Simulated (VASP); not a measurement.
Runs of VASP 6.6.1 on Co. The structure is that of space group P6_3/mmc (No. 194), or close to it. The cells are those of the table. 

| cell | gap on the mesh (eV) | pressure (GPa) | moment (μB) |
| --- | --- | --- | --- |
| a = 2.484, b = 2.484, c = 4.114 Å, angles 90.0, 90.0, 120.0°, 2 atoms | none | -3.0 | 3.25 |
| a = 2.467, b = 2.467, c = 4.195 Å, angles 90.0, 90.0, 120.0°, 2 atoms | none | -3.6 | 3.28 |
| a = 2.480, b = 2.480, c = 4.114 Å, angles 90.0, 90.0, 120.0°, 2 atoms | none | -2.2 | 3.25 |
| a = 2.475, b = 2.475, c = 4.195 Å, angles 90.0, 90.0, 120.0°, 2 atoms | none | (a) | 3.28 |

Alike in all rows: task single point; level PBE; potentials or basis VASP PAW PBE potentials, release 64 (Co); spin collinear, ferromagnetic start; k mesh 24 × 24 × 14; cutoff (eV) 520; smearing gaussian 0.1 eV.

Fill in the values left out.

(a) -4.9.

Caveats: the stress differs along the axes, from -8 to -1 GPa (at least some runs); the stress differs along the axes, from -13 to 1 GPa (at least some runs); the stress differs along the axes, from -7 to 0 GPa (at least some runs); the stress differs along the axes, from -13 to -1 GPa (at least some runs).

A gap of «none» marks levels without a gap at the run's occupations.

Run times: 4 timed runs behind this (PBE single point; inputs of 2 atoms) needed 4.7 to 6 min of wall time each, on one MPI rank of Intel Xeon 6975P-C (Granite Rapids). Launch command: `mpirun -np 1 vasp_std > vasp.out`. The hosts were shared with other jobs, which can slow a run.
